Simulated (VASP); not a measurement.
# CdS (F-43m) in VASP: single point with PBE

Aim: the single point of CdS with PBE.

Program: VASP 6.6.1. These are calculated values, not measurements. Logs are shortened: lines on timing, memory, paths and dates and some standing lists are left out, and cuts for length are marked.

## Step 1: The cell of the first run

Symmetry: F-43m, No. 216, cubic system. Conventional cell: a = 5.927 Å, b = 5.927 Å, c = 5.927 Å, α = 90.00°, β = 90.00°, γ = 90.00°. Cd (site symmetry -43m) has 4 S at 2.57 Å within 3.4 Å. S (site symmetry -43m) has 4 Cd at 2.57 Å within 3.4 Å.

## Step 2: Single point, PBE

File INCAR:

```
ALGO     = Normal         # electronic algorithm
EDIFF    = 1E-6           # SCF threshold, eV
ENCUT    = 500            # plane-wave cutoff, eV
GGA      = PE             # functional
GGA_COMPAT= False        
ISIF     = 2              # what is computed and relaxed
ISMEAR   = 0              # smearing method
LASPH    = True           # aspherical terms in the spheres
LCHARG   = True           # write CHGCAR
LELF     = True           # ELF
LREAL    = False          # projectors in reciprocal space
LVHAR    = True         
LWAVE    = False          # write WAVECAR
NBANDS   = 26             # bands
NELM     = 120            # most SCF steps
PREC     = Accurate       # precision mode
SIGMA    = 0.1            # smearing width, eV
```

File KPOINTS:

```
k-points
0
Gamma
  4 4 4
```

File POSCAR:

```
CdS
1.0
    4.1909898830      0.0000000000      0.0000000000
    0.0000000000      5.9269547575      0.0000000000
    0.0000000000      0.0000000000      4.1909898987
Cd S
2 2
Direct
    0.0000000000      0.0000000000      0.0000000000
    0.5000000000      0.5000000000      0.5000117000
    0.5000000000      0.2500000000      0.0000000000
    0.0000000000      0.7500000000      0.5000117000
```

Potentials or basis: VASP PAW PBE potentials, release 64 (Cd, S).

The run is started by

```
> cat potpaw_PBE.64/Cd/POTCAR potpaw_PBE.64/S/POTCAR > POTCAR
> mpirun -np 1 vasp_std > vasp.out
```

OUTCAR:

```text
EDIFF = 1E-6
   ENCUT = 500
   GGA = PE
   ISIF = 2
   ISMEAR = 0
   LASPH = True
   LREAL = False
   NELM = 120
   PREC = Accurate

 ion  position               nearest neighbor table
   1  0.000  0.000  0.000-   4 2.57   3 2.57   3 2.57   4 2.57
   2  0.500  0.500  0.500-   3 2.57   4 2.57   4 2.57   3 2.57
   3  0.500  0.250  0.000-   2 2.57   1 2.57   1 2.57   2 2.57
   4  0.000  0.750  0.500-   1 2.57   2 2.57   2 2.57   1 2.57

  LATTYP: Found a simple tetragonal cell.
 ALAT       =     4.1909898830
 C/A-ratio  =     1.4142135684

  Lattice vectors:

 A1 = (  -4.1909898830,   0.0000000000,   0.0000000000)
 A2 = (   0.0000000000,   0.0000000000,   4.1909898987)
 A3 = (   0.0000000000,   5.9269547575,   0.0000000000)

Analysis of symmetry for initial positions (statically):
=====================================================================
 Subroutine PRICEL returns:
 Original cell was already a primitive cell.

 Routine SETGRP: Setting up the symmetry group for a
 simple tetragonal supercell.

 Subroutine GETGRP returns: Found  4 space group operations
 (whereof  2 operations were pure point group operations)
 out of a pool of 16 trial point group operations.

The static configuration has the point symmetry C_1h.
 The point group associated with its full space group is C_2v.

Analysis of symmetry for dynamics (positions and initial velocities):
=====================================================================
 Subroutine PRICEL returns:
 Original cell was already a primitive cell.

 Routine SETGRP: Setting up the symmetry group for a
 simple tetragonal supercell.

 Subroutine GETGRP returns: Found  4 space group operations
 (whereof  2 operations were pure point group operations)
 out of a pool of 16 trial point group operations.

The dynamic configuration has the point symmetry C_1h.
 The point group associated with its full space group is C_2v.

 Subroutine INISYM returns: Found  4 space group operations
 (whereof  2 operations are pure point group operations),
 and found     1 'primitive' translations

----------------------------------------------------------------------------------------

                                     Primitive cell

[... 83 lines left out ...]
   NGXF,Y,Z  is equivalent  to a cutoff of  25.39, 26.93, 25.39 a.u.
 SYSTEM =  unknown system
   PREC   = accura    normal or accurate (medium, high low for compatibility)
   ISTART =      0    job   : 0-new  1-cont  2-samecut
   ICHARG =      2    charge: 1-file 2-atom 10-const
   ISPIN  =      1    spin polarized calculation?
   LNONCOLLINEAR =      F non collinear calculations
   LSORBIT =      F    spin-orbit coupling
   LASPH  =      T    aspherical Exc in radial PAW
   ENCUT  =  500.0 eV  36.75 Ry    6.06 a.u.   7.64 10.81  7.64*2*pi/ulx,y,z
   NELM   =    120;   NELMIN=  2; NELMDL= -5     # of ELM steps
   EDIFF  = 0.1E-05   stopping-criterion for ELM
   LREAL  =      F    real-space projection
[... 7 lines left out ...]
   TEBEG  =    0.0;   TEEND  =   0.0 temperature during run
   PSTRESS=    0.0 pullay stress
   NELECT =      36.0000    total number of electrons
   NUPDOWN=      -1.0000    fix difference up-down
   EMIN   =  10.00;   EMAX   =-10.00  energy-range for DOS
   EFERMI =   0.00;   METHOD = LEGACY
   ISMEAR =     0;   SIGMA  =   0.10  broadening in eV -4-tet -1-fermi 0-gaus
   EFERMI_NEDOS =   21; number of points for ismear=-14 and -15
   IALGO  =     38    algorithm
   IMIX   =      4    mixing-type and parameters
     AMIX     =   0.40;   BMIX     =  1.00
     AMIX_MAG =   1.60;   BMIX_MAG =  1.00
  volume/ion in A,a.u.               =      26.03       175.63
  Fermi-wavevector in a.u.,A,eV,Ry     =   1.149090  2.171465 17.965240  1.320408
  Thomas-Fermi vector in A             =   2.285762
   LORBIT       =      0    0 simple, 1 ext, 2 COOP (PROOUT), +10 PAW based schemes
   GGA     = PE    functional components
   LHFCALC =     F    Hartree Fock is set to
   AEXX    =    0.0000 exact exchange contribution
   IVDW    =     0    specifies the selected vdW correction
   LEPSILON=     F    determine dielectric tensor
   LRPA    =     F    only Hartree local field effects (RPA)
 non-spin polarized calculation
 Gauss-broadening in eV      SIGMA  =   0.10
  energy-cutoff  :      500.00
  volume of cell :      104.10
 maximum number of plane-waves:      2700
 NGX is ok and might be reduce to    32

 number of electron      36.0000021 magnetization

 Free energy of the ion-electron system (eV)
  ---------------------------------------------------
  ext. energy  EPLUGINS =         0.00000000
  ---------------------------------------------------
  free energy    TOTEN  =       -12.27326268 eV

  energy without entropy =      -12.27326268  energy(sigma->0) =      -12.27326268

 E-fermi :   1.3681     XC(G=0):  -8.9240

 val. band max:        0.9246180718   @ k =   0.0000   0.0000   0.0000
 cond. band min:       1.9628440778   @ k =   0.0000   0.0000   0.0000
 fundamental gap:      1.0382260060
 Fermi energy:         1.3681219146

 k-point     1 :       0.0000    0.0000    0.0000
  band No.  band energies     occupation
      1     -11.1627      2.00000
      2     -10.6626      2.00000
      3      -6.6514      2.00000
      4      -6.6514      2.00000
      5      -6.6513      2.00000
      6      -6.4537      2.00000
[... 685 lines left out ...]
     25       9.1989      0.00000
     26       9.1989      0.00000

 [... further k-points ...]

------------------------ aborting loop because EDIFF is reached ----------------------------------------

  FORCE on cell =-STRESS in cart. coord.  units (eV):
  Direction    XX          YY          ZZ          XY          YZ          ZX
  --------------------------------------------------------------------------------------
  -------------------------------------------------------------------------------------
  Total        0.2346494      0.1498583      0.2346561      0.0000000      0.0000000      0.0000000
  in kB        3.6113140      2.3063571      3.6114168      0.0000000      0.0000000      0.0000000
  external PRESSURE =       3.1763627 kB  Pullay stress =       0.0000000 kB

 VOLUME and BASIS-vectors are now :
 -----------------------------------------------------------------------------
  energy-cutoff  :      500.00
  volume of cell :      104.10
      direct lattice vectors                 reciprocal lattice vectors
     4.190989883  0.000000000  0.000000000     0.238607114  0.000000000  0.000000000
     0.000000000  5.926954757  0.000000000     0.000000000  0.168720707  0.000000000
     0.000000000  0.000000000  4.190989899     0.000000000  0.000000000  0.238607113

 POSITION                                       TOTAL-FORCE (eV/Angst)
 -----------------------------------------------------------------------------------
      0.00000      0.00000      0.00000         0.000000     -0.000001      0.000210
      2.09549      2.96348      2.09554         0.000000     -0.000001     -0.000210
      2.09549      1.48174      0.00000         0.000000      0.000001      0.000282
      0.00000      4.44522      2.09554         0.000000      0.000001     -0.000282
 -----------------------------------------------------------------------------------
    total drift:                                0.000000     -0.000001     -0.000000

  FREE ENERGIE OF THE ION-ELECTRON SYSTEM (eV)
  ---------------------------------------------------
  free  energy   TOTEN  =       -12.2732626771 eV

  energy  without entropy=      -12.2732626770  energy(sigma->0) =      -12.27326268
```

stdout:

```text
POSCAR found type information on POSCAR CdS
 POSCAR found :  2 types and       4 ions
 scaLAPACK will be used
 LDA part: xc-table for (Slater+PW92), standard interpolation
 POSCAR, INCAR and KPOINTS ok, starting setup
 FFT: planning ... GRIDC
 FFT: planning ... GRID_SOFT
 FFT: planning ... GRID
 WAVECAR not read
 entering main loop
```

Run time: 66 s. Hardware: 1 thread of Intel Xeon 8481C, shared host; peak memory 0.24 GiB.

What came out:

```yaml
Free_energy: -12.2733 eV
Pressure: 0.3 GPa
Band_gap_on_the_k_mesh: 1.04 eV
```

Levels at points of the mesh, in eV from the valence-band top:
| k point | band 15 | band 16 | band 17 | band 18 | band 19 | band 20 | band 21 | band 22 |
| --- | --- | --- | --- | --- | --- | --- | --- | --- |
| (0.00, 0.00, 0.00) | -1.72 | 0.00 | 0.00 | 0.00 | 1.04 | 3.63 | 4.28 | 6.54 |
| (0.50, 0.00, 0.00) | -1.87 | -1.87 | -0.70 | -0.70 | 4.13 | 4.13 | 6.15 | 6.15 |
| (0.00, 0.00, 0.50) | -1.87 | -1.87 | -0.70 | -0.70 | 4.13 | 4.13 | 6.15 | 6.15 |
| (0.00, 0.50, 0.00) | -0.93 | -0.93 | -0.93 | -0.93 | 3.48 | 3.48 | 4.83 | 4.83 |
| (0.50, 0.50, 0.00) | -0.69 | -0.69 | -0.69 | -0.69 | 2.93 | 2.93 | 7.00 | 7.00 |
| (0.00, 0.50, 0.50) | -0.69 | -0.69 | -0.69 | -0.69 | 2.93 | 2.93 | 7.00 | 7.00 |
| (0.50, 0.00, 0.50) | -1.72 | -1.72 | -1.72 | -1.72 | 3.62 | 3.62 | 4.28 | 4.28 |
| (0.50, 0.50, 0.50) | -2.07 | -2.07 | -2.03 | -2.03 | 5.22 | 5.22 | 5.44 | 5.44 |
